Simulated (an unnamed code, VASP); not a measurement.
**Two plane-wave programs on BeGa2**

```
Be Ga
1.0
     4.54688    0.00000    0.00000
    -2.27344    3.93771    0.00000
     0.00000    0.00000    2.60713
Be Ga
1 2
Direct
  0.00000 0.00000 0.00000
  0.33333 0.66667 0.50000
  0.66667 0.33333 0.50000
```

Alike in both runs: functional PBE; k mesh 12 × 12 × 16; occupations gaussian, width 0.1 eV; no spin polarisation.

The unnamed code relaxed the structure, and its values are those at the end. VASP's run is a single point on that final structure, the one shown.

|  | VASP | unnamed code |
| --- | --- | --- |
| version | VASP 6.6.1 | unnamed code |
| potentials or method | VASP PAW PBE potentials, release 64 (Be, Ga_d) | scalar-relativistic, plane waves, PAW |
| plane-wave cutoff (eV) | 520 | 420 |
| valence electrons in the cell | 28 | 28 |

```tsv
	VASP	unnamed code	unnamed code less VASP
gap on the k mesh at the Fermi level (eV)	none	none	-
pressure (GPa)	0.2	0.0	-0.17
```

A gap of «none» marks a metal or a gap that the smearing closes.

Run times:

|  | unnamed code | VASP |
| --- | --- | --- |
| wall time | 83 s | not given |
| run on | 1 thread | 1 core |
| processor | Arm Neoverse V1 | Intel Xeon 6975P-C (Granite Rapids) |
| launch command | `dft run input.yaml --threads 1 --pin off --max-ram 2560MiB --backend cpu --events-out ev --progress --plain --runs-dir out` | `mpirun -np 1 vasp_std > vasp.out` |

Each run was timed once on a host shared with other jobs, which can slow it. The unnamed code's time covers its whole relaxation, of 7 steps. The unnamed code was a development build. These times show the scale of the cost.
